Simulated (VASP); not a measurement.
Here is a VASP 6.6.1 calculation.

Contents of INCAR:

```
SYSTEM = SiC
ALGO = Normal
EDIFF = 1E-6
ENCUT = 600
GGA = CA
GGA_COMPAT = .FALSE.
ISIF = 2
ISMEAR = 0
LASPH = .TRUE.
LCHARG = .FALSE.
LREAL = .FALSE.
LWAVE = .FALSE.
NBANDS = 16
NELM = 120
PREC = Accurate
SIGMA = 0.01
```

File KPOINTS:

```
k-points
0
G
  8 8 4
  0 0 0
```

File POSCAR:

```
SiC
1.0
    3.0563617626      0.0000000000      0.0000000000
   -1.5281808813      2.6468869296      0.0000000000
    0.0000000000      0.0000000000      4.9908338809
Si C
2 2
Direct
    0.3333333333      0.6666666667      0.0043011310
    0.6666666667      0.3333333333      0.5043011310
    0.3333333333      0.6666666667      0.3806988690
    0.6666666667      0.3333333333      0.8806988690
```

Potentials or basis: VASP PAW LDA potentials, release 64 (Si, C).

The run is started by

```sh
$ cat potpaw_LDA.64/Si/POTCAR potpaw_LDA.64/C/POTCAR > POTCAR
$ mpirun -np 1 vasp_std > vasp.out
```

Task: What does it give for the pressure?

Result: 1.4 GPa.

Task: What does it give for the band gap on the k mesh?

Result: 2.41 eV (least direct gap 3.88 eV).

Stress tensor (GPa, compression positive):
```
0.55 0.00 0.00
0.00 0.55 0.00
0.00 0.00 3.08
```

Caveat: the cell differs from its parent crystal (z stretched by -0.5 %, x and y held). A k mesh can miss the band edges.

Cost: the LDA single point behind this (4 atoms in its input) took 22 s of wall time on one MPI rank of Intel Xeon 8481C. The host was shared with other jobs.
